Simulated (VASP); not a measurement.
# Bi (Im-3m) in VASP: a series of runs

Bi is run at these levels: PBE, r2SCAN; tasks: single point.

Program: VASP 6.6.1. These are calculated values, not measurements. Logs are shortened: lines on timing, memory, paths and dates and some standing lists are left out, and cuts for length are marked.

**1. The cell of the first run**

Symmetry: Im-3m, No. 229, cubic system. Conventional cell: a = 3.986 Å, b = 3.986 Å, c = 3.986 Å, α = 90.00°, β = 90.00°, γ = 90.00°. Within 4.5 Å of Bi (site symmetry m-3m) lie 14 Bi at 3.45 to 3.99 Å.

This isn't the form of Bi at room conditions, which is rhombohedral.

**2. Single point, PBE (31.66 Å³/atom)**

The input, INCAR:

```
SYSTEM = Bi
ALGO     = Normal         ! electronic algorithm
EDIFF    = 1E-6           ! SCF threshold, eV
ENCUT    = 500            ! plane-wave cutoff, eV
GGA      = PE             ! functional
GGA_COMPAT= .FALSE.      
ISIF     = 2              ! what is computed and relaxed
ISMEAR   = 0              ! smearing method
LASPH    = .TRUE.         ! aspherical terms in the spheres
LCHARG   = .TRUE.         ! write CHGCAR
LELF     = .TRUE.         ! ELF
LREAL    = .FALSE.        ! projectors in reciprocal space
LVHAR    = .TRUE.       
LWAVE    = .FALSE.        ! write WAVECAR
NBANDS   = 14             ! bands
NELM     = 120            ! most SCF steps
PREC     = Accurate       ! precision mode
SIGMA    = 0.05           ! smearing width, eV
```

The input, KPOINTS:

```
k-points
0
G
  6 6 6
  0 0 0
```

The input, POSCAR:

```
Bi
1.0
   -1.9929196416      1.9929196416      1.9929196416
    1.9929196416     -1.9929196416      1.9929196416
    1.9929196416      1.9929196416     -1.9929196416
Bi
1
Direct
    0.0000000000      0.0000000000      0.0000000000
```

Potentials or basis: VASP PAW PBE potentials, release 64 (Bi_d).

Launch:

```bash
$ cat potpaw_PBE.64/Bi_d/POTCAR > POTCAR
$ mpirun -np 1 vasp_std > vasp.out
```

OUTCAR:

```text
SYSTEM = Bi
   EDIFF = 1E-6
   ENCUT = 500
   GGA = PE
   ISIF = 2
   ISMEAR = 0
   LASPH = .TRUE.
   LREAL = .FALSE.
   NELM = 120
   PREC = Accurate

 ion  position               nearest neighbor table
   1  0.000  0.000  0.000-

  LATTYP: Found a body centered cubic cell.
 ALAT       =     3.9858392832

  Lattice vectors:

 A1 = (  -1.9929196416,   1.9929196416,   1.9929196416)
 A2 = (   1.9929196416,  -1.9929196416,   1.9929196416)
 A3 = (   1.9929196416,   1.9929196416,  -1.9929196416)

Analysis of symmetry for initial positions (statically):
=====================================================================
 Subroutine PRICEL returns:
 Original cell was already a primitive cell.

 Routine SETGRP: Setting up the symmetry group for a
 body centered cubic supercell.

 Subroutine GETGRP returns: Found 48 space group operations
 (whereof 48 operations were pure point group operations)
 out of a pool of 48 trial point group operations.

The static configuration has the point symmetry O_h .

Analysis of symmetry for dynamics (positions and initial velocities):
=====================================================================
 Subroutine PRICEL returns:
 Original cell was already a primitive cell.

 Routine SETGRP: Setting up the symmetry group for a
 body centered cubic supercell.

 Subroutine GETGRP returns: Found 48 space group operations
 (whereof 48 operations were pure point group operations)
 out of a pool of 48 trial point group operations.

The dynamic configuration has the point symmetry O_h .

 Subroutine INISYM returns: Found 48 space group operations
 (whereof 48 operations are pure point group operations),
 and found     1 'primitive' translations

----------------------------------------------------------------------------------------

                                     Primitive cell

  volume of cell :      31.6613

  direct lattice vectors                    reciprocal lattice vectors
    -1.992919642  1.992919642  1.992919642     0.000000000  0.250888189  0.250888189
     1.992919642 -1.992919642  1.992919642     0.250888189  0.000000000  0.250888189
     1.992919642  1.992919642 -1.992919642     0.250888189  0.250888189  0.000000000

  length of vectors
     3.451838075  3.451838075  3.451838075     0.354809480  0.354809480  0.354809480

[... 75 lines left out ...]
   ISIF   =      2    stress and relaxation
   ISYM   =      2    0-nonsym 1-usesym 2-fastsym
   POTIM  = 0.5000    time-step for ionic-motion
   TEBEG  =    0.0;   TEEND  =   0.0 temperature during run
   PSTRESS=    0.0 pullay stress
   NELECT =      15.0000    total number of electrons
   NUPDOWN=      -1.0000    fix difference up-down
   EMIN   =  10.00;   EMAX   =-10.00  energy-range for DOS
   EFERMI =   0.00;   METHOD = LEGACY
   ISMEAR =     0;   SIGMA  =   0.05  broadening in eV -4-tet -1-fermi 0-gaus
   EFERMI_NEDOS =   21; number of points for ismear=-14 and -15
   IALGO  =     38    algorithm
   IMIX   =      4    mixing-type and parameters
     AMIX     =   0.40;   BMIX     =  1.00
     AMIX_MAG =   1.60;   BMIX_MAG =  1.00
  volume/ion in A,a.u.               =      31.66       213.66
  Fermi-wavevector in a.u.,A,eV,Ry     =   1.276230  2.411724 22.160651  1.628762
  Thomas-Fermi vector in A             =   2.408897
   LORBIT       =      0    0 simple, 1 ext, 2 COOP (PROOUT), +10 PAW based schemes
   GGA     = PE    functional components
   LHFCALC =     F    Hartree Fock is set to
   AEXX    =    0.0000 exact exchange contribution
   IVDW    =     0    specifies the selected vdW correction
   LEPSILON=     F    determine dielectric tensor
   LRPA    =     F    only Hartree local field effects (RPA)
 non-spin polarized calculation
 Gauss-broadening in eV      SIGMA  =   0.05
  energy-cutoff  :      500.00
  volume of cell :       31.66
 maximum number of plane-waves:       815
 NGX is ok and might be reduce to    28

 number of electron      14.9999999 magnetization

 Free energy of the ion-electron system (eV)
  ---------------------------------------------------
  ext. energy  EPLUGINS =         0.00000000
  ---------------------------------------------------
  free energy    TOTEN  =        -3.73361946 eV

  energy without entropy =       -3.72751464  energy(sigma->0) =       -3.73056705

 E-fermi :   7.3798     XC(G=0): -10.2086

 val. band max:        7.3696084431   @ k =   0.3333   0.1667   0.1667
 cond. band min:       7.8499516086   @ k =   0.1667   0.1667   0.1667
 fundamental gap:      0.4803431656
 Fermi energy:         7.3797752763

 k-point     1 :       0.0000    0.0000    0.0000
  band No.  band energies     occupation
      1     -15.3158      2.00000
      2     -15.3158      2.00000
      3     -15.3158      2.00000
      4     -15.1948      2.00000
      5     -15.1948      2.00000
      6      -5.6956      2.00000
      7      12.7024      0.00000
      8      12.7024      0.00000
      9      12.7024      0.00000
     10      16.6167      0.00000
     11      18.1766      0.00000
     12      18.1766      0.00000
     13      18.1766      0.00000
     14      19.2760      0.00000
[... 241 lines left out ...]
      1     -15.3253      2.00000
      2     -15.3253      2.00000
      3     -15.1343      2.00000
      4     -15.1343      2.00000
      5     -15.1343      2.00000
      6      -0.7108      2.00000
      7       5.9407      2.00000
      8       5.9407      2.00000
      9       5.9407      2.00000
     10      11.2536      0.00000
     11      11.2536      0.00000
     12      23.0030      0.00000
     13      25.1702      0.00000
     14      25.1702      0.00000

------------------------ aborting loop because EDIFF is reached ----------------------------------------

  FORCE on cell =-STRESS in cart. coord.  units (eV):
  Direction    XX          YY          ZZ          XY          YZ          ZX
  --------------------------------------------------------------------------------------
  -------------------------------------------------------------------------------------
  Total        0.0143349      0.0143349      0.0143349      0.0000000     -0.0000000     -0.0000000
  in kB        0.7253985      0.7253985      0.7253985      0.0000000     -0.0000000     -0.0000000
  external PRESSURE =       0.7253985 kB  Pullay stress =       0.0000000 kB

 VOLUME and BASIS-vectors are now :
 -----------------------------------------------------------------------------
  energy-cutoff  :      500.00
  volume of cell :       31.66
      direct lattice vectors                 reciprocal lattice vectors
    -1.992919642  1.992919642  1.992919642     0.000000000  0.250888189  0.250888189
     1.992919642 -1.992919642  1.992919642     0.250888189  0.000000000  0.250888189
     1.992919642  1.992919642 -1.992919642     0.250888189  0.250888189  0.000000000

 POSITION                                       TOTAL-FORCE (eV/Angst)
 -----------------------------------------------------------------------------------
      0.00000      0.00000      0.00000         0.000000     -0.000000      0.000000
 -----------------------------------------------------------------------------------
    total drift:                               -0.000000     -0.000000     -0.000000

  FREE ENERGIE OF THE ION-ELECTRON SYSTEM (eV)
  ---------------------------------------------------
  free  energy   TOTEN  =        -3.7336194635 eV

  energy  without entropy=       -3.7275146433  energy(sigma->0) =       -3.73056705
```

Run time: 13 s. Hardware: 1 thread of Intel Xeon (Emerald Rapids), shared host; peak memory 0.15 GiB.

Results:

```yaml
Free_energy: -3.7336 eV
Pressure: 0.1 GPa
Band_gap_on_the_k_mesh: zero (an odd number of electrons rules out a gap without spin polarisation)
```

Caveat: the k points lie up to 0.37 Å⁻¹ apart, too coarse for converged energies and pressures of a metal; spin-orbit coupling is left out, which moves the levels of the heavy elements.

**3. Single point, r2SCAN**

POSCAR is that of step 2.

The input, INCAR.step1:

```
PREC = Accurate
ENCUT = 550
ISMEAR = 0
SIGMA = 0.05
LREAL = F
LASPH = T
NELM = 120
NBANDS = 14
GGA = PE
ALGO = Normal
EDIFF = 1E-5
LWAVE = T
LCHARG = F
GGA_COMPAT = F
```

The input, INCAR.step2:

```
PREC = Accurate
ENCUT = 550
EDIFF = 1E-6
ISMEAR = 0
SIGMA = 0.05
LREAL = F
LASPH = T
NELM = 120
ALGO = Normal
ISIF = 2
LWAVE = F
LCHARG = T
METAGGA = R2SCAN
LMIXTAU = T
LELF = T
LVHAR = T
NBANDS = 14
ISTART = 1
GGA_COMPAT = F
```

The input, KPOINTS:

```
Automatic mesh
0
Gamma
  14 14 14
```

Potentials or basis: VASP PAW PBE potentials, release 64 (Bi_d).

Launch:

```bash
$ cat potpaw_PBE.64/Bi_d/POTCAR > POTCAR
$ cp INCAR.step1 INCAR
$ mpirun -np 1 vasp_std > vasp.out
$ cp INCAR.step2 INCAR
$ mpirun -np 1 vasp_std > vasp.out
```

OUTCAR:

```text
PREC = Accurate
   ENCUT = 550
   EDIFF = 1E-6
   ISMEAR = 0
   LREAL = F
   LASPH = T
   NELM = 120
   ISIF = 2
   METAGGA = R2SCAN
   ISTART = 1

 ion  position               nearest neighbor table
   1  0.000  0.000  0.000-

  LATTYP: Found a body centered cubic cell.
 ALAT       =     3.9858392832

  Lattice vectors:

 A1 = (  -1.9929196416,   1.9929196416,   1.9929196416)
 A2 = (   1.9929196416,  -1.9929196416,   1.9929196416)
 A3 = (   1.9929196416,   1.9929196416,  -1.9929196416)

Analysis of symmetry for initial positions (statically):
=====================================================================
 Subroutine PRICEL returns:
 Original cell was already a primitive cell.

 Routine SETGRP: Setting up the symmetry group for a
 body centered cubic supercell.

 Subroutine GETGRP returns: Found 48 space group operations
 (whereof 48 operations were pure point group operations)
 out of a pool of 48 trial point group operations.

The static configuration has the point symmetry O_h .

Analysis of symmetry for dynamics (positions and initial velocities):
=====================================================================
 Subroutine PRICEL returns:
 Original cell was already a primitive cell.

 Routine SETGRP: Setting up the symmetry group for a
 body centered cubic supercell.

 Subroutine GETGRP returns: Found 48 space group operations
 (whereof 48 operations were pure point group operations)
 out of a pool of 48 trial point group operations.

The dynamic configuration has the point symmetry O_h .

 Subroutine INISYM returns: Found 48 space group operations
 (whereof 48 operations are pure point group operations),
 and found     1 'primitive' translations

----------------------------------------------------------------------------------------

                                     Primitive cell

  volume of cell :      31.6613

  direct lattice vectors                    reciprocal lattice vectors
    -1.992919642  1.992919642  1.992919642     0.000000000  0.250888189  0.250888189
     1.992919642 -1.992919642  1.992919642     0.250888189  0.000000000  0.250888189
     1.992919642  1.992919642 -1.992919642     0.250888189  0.250888189  0.000000000

  length of vectors
     3.451838075  3.451838075  3.451838075     0.354809480  0.354809480  0.354809480

  position of ions in fractional coordinates (direct lattice)
     0.000000000  0.000000000  0.000000000

  ion indices of the primitive-cell ions
   primitive index   ion index
                 1           1

----------------------------------------------------------------------------------------

 KPOINTS: Automatic mesh

Automatic generation of k-mesh.
 Grid dimensions read from file:
 generate k-points for:   14   14   14

 Generating k-lattice:

  Cartesian coordinates                     Fractional coordinates (reciprocal lattice)
     0.000000000  0.017920585  0.017920585     0.071428571  0.000000000  0.000000000
     0.017920585  0.000000000  0.017920585     0.000000000  0.071428571  0.000000000
     0.017920585  0.017920585  0.000000000     0.000000000  0.000000000  0.071428571

  Length of vectors
     0.025343534  0.025343534  0.025343534

  Shift w.r.t. Gamma in fractional coordinates (k-lattice)
     0.000000000  0.000000000  0.000000000

 Subroutine IBZKPT returns following result:
 ===========================================

 Found    104 irreducible k-points:

 Following reciprocal coordinates:
            Coordinates               Weight
  0.000000  0.000000  0.000000      1.000000
  0.071429  0.000000  0.000000     12.000000
  0.142857  0.000000  0.000000     12.000000
  0.214286  0.000000  0.000000     12.000000
  0.285714  0.000000  0.000000     12.000000
  0.357143  0.000000  0.000000     12.000000
[... 16 lines left out ...]
  0.285714  0.285714  0.000000     24.000000
  0.357143  0.285714  0.000000     24.000000
 [... further k-points ...]
   k-points           NKPTS =    104   k-points in BZ     NKDIM =    104   number of bands    NBANDS=     14
   number of dos      NEDOS =    301   number of ions     NIONS =      1
   total plane-waves  NPLWV =  21952
   dimension x,y,z NGX =    28 NGY =   28 NGZ =   28
   dimension x,y,z NGXF=    56 NGYF=   56 NGZF=   56
   ions per type =               1
   NGX,Y,Z   is equivalent  to a cutoff of  13.49, 13.49, 13.49 a.u.
   NGXF,Y,Z  is equivalent  to a cutoff of  26.97, 26.97, 26.97 a.u.
 SYSTEM =  unknown system
   PREC   = accura    normal or accurate (medium, high low for compatibility)
   ISTART =      1    job   : 0-new  1-cont  2-samecut
   ICHARG =      0    charge: 1-file 2-atom 10-const
   ISPIN  =      1    spin polarized calculation?
   LNONCOLLINEAR =      F non collinear calculations
   LSORBIT =      F    spin-orbit coupling
   LASPH  =      T    aspherical Exc in radial PAW
   ENCUT  =  550.0 eV  40.42 Ry    6.36 a.u.   6.60  6.60  6.60*2*pi/ulx,y,z
   NELM   =    120;   NELMIN=  2; NELMDL=  0     # of ELM steps
   EDIFF  = 0.1E-05   stopping-criterion for ELM
   LREAL  =      F    real-space projection
   EDIFFG = 0.1E-04   stopping-criterion for IOM
   NSW    =      0    number of steps for IOM
   IBRION =     -1    ionic relax: 0-MD 1-quasi-New 2-CG
   NFREE  =      0    steps in history (QN), initial steepest desc. (CG)
   ISIF   =      2    stress and relaxation
   ISYM   =      2    0-nonsym 1-usesym 2-fastsym
   POTIM  = 0.5000    time-step for ionic-motion
   TEBEG  =    0.0;   TEEND  =   0.0 temperature during run
   PSTRESS=    0.0 pullay stress
   NELECT =      15.0000    total number of electrons
   NUPDOWN=      -1.0000    fix difference up-down
   EMIN   =  10.00;   EMAX   =-10.00  energy-range for DOS
   EFERMI =   0.00;   METHOD = LEGACY
   ISMEAR =     0;   SIGMA  =   0.05  broadening in eV -4-tet -1-fermi 0-gaus
   EFERMI_NEDOS =   21; number of points for ismear=-14 and -15
   IALGO  =     38    algorithm
   IMIX   =      4    mixing-type and parameters
     AMIX     =   0.40;   BMIX     =  1.00
     AMIX_MAG =   1.60;   BMIX_MAG =  1.00
  volume/ion in A,a.u.               =      31.66       213.66
  Fermi-wavevector in a.u.,A,eV,Ry     =   1.276230  2.411724 22.160651  1.628762
  Thomas-Fermi vector in A             =   2.408897
   LORBIT       =      0    0 simple, 1 ext, 2 COOP (PROOUT), +10 PAW based schemes
   METAGGA = R2SCAN    functional components
   LHFCALC =     F    Hartree Fock is set to
   AEXX    =    0.0000 exact exchange contribution
   IVDW    =     0    specifies the selected vdW correction
   LEPSILON=     F    determine dielectric tensor
   LRPA    =     F    only Hartree local field effects (RPA)
 non-spin polarized calculation
 Gauss-broadening in eV      SIGMA  =   0.05
  energy-cutoff  :      550.00
  volume of cell :       31.66
 maximum number of plane-waves:       959
   NGX = 13   NGY = 13   NGZ = 13

 number of electron      14.9999999 magnetization

 Free energy of the ion-electron system (eV)
  ---------------------------------------------------
  ext. energy  EPLUGINS =         0.00000000
  ---------------------------------------------------
  free energy    TOTEN  =       -58.26117747 eV

  energy without entropy =      -58.25969386  energy(sigma->0) =      -58.26043566

 E-fermi :   7.5315     XC(G=0): -10.9726

 val. band max:        7.5201029200   @ k =  -0.4286   0.4286   0.2143
 cond. band min:       7.5373976359   @ k =  -0.4286   0.4286   0.2857
 fundamental gap:      0.0172947159
 Fermi energy:         7.5315360483

 k-point     1 :       0.0000    0.0000    0.0000
  band No.  band energies     occupation
      1     -16.1171      2.00000
      2     -16.1171      2.00000
      3     -16.1171      2.00000
      4     -15.9819      2.00000
      5     -15.9819      2.00000
      6      -6.3840      2.00000
      7      12.8307      0.00000
      8      12.8307      0.00000
      9      12.8307      0.00000
     10      17.5050      0.00000
     11      18.8959      0.00000
     12      18.8959      0.00000
     13      18.8959      0.00000
     14      19.6769      0.00000
[... 375 lines left out ...]
 k-point    24 :       0.3571    0.2857    0.0000
  band No.  band energies     occupation
      1     -16.1238      2.00000
      2     -16.0365      2.00000
      3     -16.0172      2.00000
      4     -15.9760      2.00000
      5     -15.9504      2.00000
      6      -2.7629      2.00000
      7       3.7852      2.00000
      8       4.8802      2.00000
      9      10.0825      0.00000
     10      16.5933      0.00000
     11      18.7424      0.00000
     12      19.4489      0.00000
     13      22.7850      0.00000
     14      24.9704      0.00000

 [... further k-points ...]

------------------------ aborting loop because EDIFF is reached ----------------------------------------

  FORCE on cell =-STRESS in cart. coord.  units (eV):
  Direction    XX          YY          ZZ          XY          YZ          ZX
  --------------------------------------------------------------------------------------
  -------------------------------------------------------------------------------------
  Total       -0.1985279     -0.1985279     -0.1985279      0.0000000      0.0000000      0.0000000
  in kB      -10.0462205    -10.0462205    -10.0462205      0.0000000      0.0000000      0.0000000
  external PRESSURE =     -10.0462205 kB  Pullay stress =       0.0000000 kB

 VOLUME and BASIS-vectors are now :
 -----------------------------------------------------------------------------
  energy-cutoff  :      550.00
  volume of cell :       31.66
      direct lattice vectors                 reciprocal lattice vectors
    -1.992919642  1.992919642  1.992919642     0.000000000  0.250888189  0.250888189
     1.992919642 -1.992919642  1.992919642     0.250888189  0.000000000  0.250888189
     1.992919642  1.992919642 -1.992919642     0.250888189  0.250888189  0.000000000

 POSITION                                       TOTAL-FORCE (eV/Angst)
 -----------------------------------------------------------------------------------
      0.00000      0.00000      0.00000         0.000000      0.000000      0.000000
 -----------------------------------------------------------------------------------
    total drift:                               -0.000000     -0.000000     -0.000000

  FREE ENERGIE OF THE ION-ELECTRON SYSTEM (eV)
  ---------------------------------------------------
  free  energy   TOTEN  =       -58.2611774655 eV

  energy  without entropy=      -58.2596938626  energy(sigma->0) =      -58.26043566
```

Run time: 2.6 min. Hardware: 1 thread of Intel Xeon (Emerald Rapids), shared host; peak memory 0.19 GiB.

Results:

```yaml
Free_energy: -58.2612 eV
Pressure: -1.0 GPa
Band_gap_on_the_k_mesh: zero (an odd number of electrons rules out a gap without spin polarisation)
```

Caveat: the PAW data sets were made with another functional, which shifts forces and pressure a little; spin-orbit coupling is left out, which moves the levels of the heavy elements.

The gap in the log of VASP goes by the Fermi energy; the results here count the filled bands.